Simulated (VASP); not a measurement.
Set up this calculation in VASP 6.6.1, as the native input.

```yaml
Task: relaxation of cell and atoms
Functional: PBE
Potentials_or_basis: VASP PAW PBE potentials, release 64 (Ga_d, P)
Cutoff: 500 eV
k_mesh: 5 × 5 × 5
Occupations: gaussian, width 0.2 eV
Spin: no spin polarisation
Dipole_correction: no
Further_INCAR_settings: ALGO = Normal; EDIFF = 1e-07; IBRION = 2; EDIFFG = -0.08; NSW = 36; ISIF = 3
```

The structure of GaP2 lies in POSCAR:

```
GaP2
1.0
   -2.6076628500      2.6076628500      2.6646727400
    2.6076628500     -2.6076628500      2.6646727400
    2.6076628500      2.6076628500     -2.6646727400
Ga P
1 2
Direct
    0.0000000000      0.0000000000      0.0000000000
    0.5000000000      0.0000000000      0.5000000000
    0.0000000000      0.5000000000      0.5000000000
```

The cell was generated, and may not be a known phase.

These files were run (other wordings do the same):

INCAR

```
PREC = Accurate
ENCUT = 500
EDIFF = 1E-7
ISMEAR = 0
SIGMA = 0.2
LREAL = False
LASPH = True
NELM = 120
ALGO = Normal
ISIF = 3
LWAVE = False
LCHARG = False
GGA = PE
IBRION = 2
NSW = 36
EDIFFG = -0.08
GGA_COMPAT = False
NELMIN = 4
```

KPOINTS

```
regular mesh
0
Gamma
  5 5 5
```

Potentials or basis: VASP PAW PBE potentials, release 64 (Ga_d, P).

The run is started by

```sh
$ cat potpaw_PBE.64/Ga_d/POTCAR potpaw_PBE.64/P/POTCAR > POTCAR
$ mpirun -np 1 vasp_std > vasp.out
```

It gave:

The relaxed volume is 19.75 Å³/atom and the relaxed cell is a = 4.262 Å, b = 4.262 Å, c = 4.262 Å, α = 107.11°, β = 107.11°, γ = 114.30°. The space group after relaxing (to 0.1 Å) is I4/mmm (No. 139) and the energy gained by relaxing is 165.4 meV/atom. The ionic steps are 6. The pressure after relaxing is -0.2 GPa and the band gap on the k mesh is zero (an odd number of electrons rules out a gap without spin polarisation).

Caveat: the volume moved by over 15 % at a fixed basis, so the end points are rough; an odd number of electrons without spin polarisation forces a metal; a magnetic or distorted state may lie lower.

Run time: 2.3 min on 1 thread of Intel Xeon 8481C, on a shared host, peak memory 0.22 GiB.
